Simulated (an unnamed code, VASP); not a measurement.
TiO2 in VASP and in the unnamed code

```
CELL_PARAMETERS angstrom
4.59220 0.00000 0.00000
0.00000 4.59220 0.00000
0.00000 0.00000 2.95740
ATOMIC_POSITIONS crystal
Ti 0.00000 0.00000 0.00000
Ti 0.50000 0.50000 0.50000
O 0.30496 0.30496 0.00000
O 0.19504 0.80496 0.50000
O 0.69504 0.69504 0.00000
O 0.80496 0.19504 0.50000
```

Alike in both runs: task relaxation of cell and atoms; functional PBE; dispersion D3(BJ); k mesh 4 × 4 × 6; no spin polarisation.

|  | VASP | unnamed code |
| --- | --- | --- |
| version | VASP 6.6.1 | unnamed code |
| potentials or method | VASP PAW PBE potentials, release 64 (Ti_sv, O), cutoff 600 eV | plane waves, PAW |
| occupations | gaussian, width 0.01 eV | fixed |
| valence electrons in the cell | 48 | 48 |

VASP gave:

- relaxed volume (Å³/atom): 10.47
- relaxed length of the cell vector where the two differ most in proportion (Å): 2.959

Problem. Estimate the unnamed code's values.

Solution. Relaxed volume (Å³/atom): 10.45; relaxed length of the cell vector where the two differ most in proportion (Å): 2.955.

How long it took:

- unnamed code: 8.1 s of wall time on 1 thread of an Arm Neoverse V2.

Each run was timed once on a host shared with other jobs, which can slow it. The unnamed code's time covers its whole relaxation, of 5 steps. The unnamed code was a development build.
